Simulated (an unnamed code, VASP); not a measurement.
Two plane-wave programs on WSeS

INCAR

```
SYSTEM = WSeS
  PREC = Accurate
  ENCUT = 400
  EDIFF = 1E-6
  ISMEAR = 0
  SIGMA = 0.04
  LREAL = .FALSE.
  LASPH = .TRUE.
  NELM = 120
  ALGO = Normal
  ISIF = 2
  LWAVE = .FALSE.
  LCHARG = .TRUE.
  LDIPOL = .TRUE.
  IDIPOL = 3
  DIPOL = 0.5 0.5 0.624
  GGA = PS
  IVDW = 12
  LELF = .TRUE.
  LVHAR = .TRUE.
  LVACPOTAV = .TRUE.
  NBANDS = 20
  GGA_COMPAT = .FALSE.
  NELMDL = -8
```

Contents of KPOINTS:

```
Automatic mesh
0
G
  12 12 1
  0 0 0
```

Contents of POSCAR:

```
WSeS
1.0
    3.1489956712      0.0000000000      0.0000000000
   -1.5744978356      2.7271102477      0.0000000000
    0.0000000000      0.0000000000     24.5200000000
Se W S
1 1 1
Direct
    0.0000000000      0.0000000000      0.5559075135
    0.3333333333      0.6666666667      0.6260996949
    0.0000000000      0.0000000000      0.6894199172
```

Input for the unnamed code:

```yaml
crystal:
  lattice:
    - [3.1489956712, 0.0, 0.0]
    - [-1.5744978356, 2.7271102477, 0.0]
    - [0.0, 0.0, 24.52]
  atoms:
    - { symbol: Se, position: [0.0, 0.0, 0.5559075135] }
    - { symbol: W, position: [0.3333333333, 0.6666666667, 0.6260996949] }
    - { symbol: S, position: [0.0, 0.0, 0.6894199172] }
basis:
  ecutwfc: 420
kpoints:
  mp_grid: { grid: [12, 12, 1] }
hamiltonian:
  xc: pbesol
  dispersion: d3bj
scf:
  occupations: { method: gaussian, width: 0.04 }
  n_extra_bands: 7
  max_iter: 160
output:
  forces: true
  eigenvalues: true
  write_density: true
  write_potential: true
  elf: true
  volumetric_format: npy
efield:
  axis: 3
  dipole_correction: true
```

Alike in both runs: task single point; functional PBEsol; dispersion D3(BJ); k mesh 12 × 12 × 1; occupations gaussian, width 0.04 eV; no spin polarisation.

|  | VASP | unnamed code |
| --- | --- | --- |
| version | VASP 6.6.1 | unnamed code |
| potentials or method | VASP PAW PBE potentials, release 64 (Se, W_sv, S), cutoff 400 eV | scalar-relativistic, plane waves, PAW |
| valence electrons in the cell | 26 | 36 |

The unnamed code gave:

| Item | Value |
| --- | --- |
| gap on the k mesh at the Fermi level (eV) | 1.75 |
| least direct gap on the mesh (eV) | 2.09 |
| rms of the force components (eV/Å) | 0.036 |

Problem. What did VASP give for the same quantities?

Solution. gap on the k mesh at the Fermi level (eV): 1.75; least direct gap on the mesh (eV): 2.09; rms of the force components (eV/Å): 0.063.

VASP's potentials were made for PBE, not for PBEsol. Atom by atom the forces differ by 0.028 eV/Å (rms over components). VASP's potentials hold 26 valence electrons a cell and the unnamed code's 36, so a difference there can come from the potentials and not from the codes.

Spin-orbit coupling is off throughout.

How long it took:

|  | unnamed code | VASP |
| --- | --- | --- |
| wall time | 6.6 s | not given |
| run on | 2 threads | 1 core |
| processor | AMD EPYC 7R43 (Zen 3) | Intel Xeon 6975P-C (Granite Rapids) |
| launch command | `dft run input.yaml --threads 2 --pin off --max-ram 5120MiB --backend cpu --events-out ev --progress --plain --runs-dir out` | `mpirun -np 1 vasp_std > vasp.out` |

Each time is that of a single run on a host shared with other jobs, which can slow it. A time includes anything else that the run computed. The unnamed code was a development build. These times show the scale of the cost.
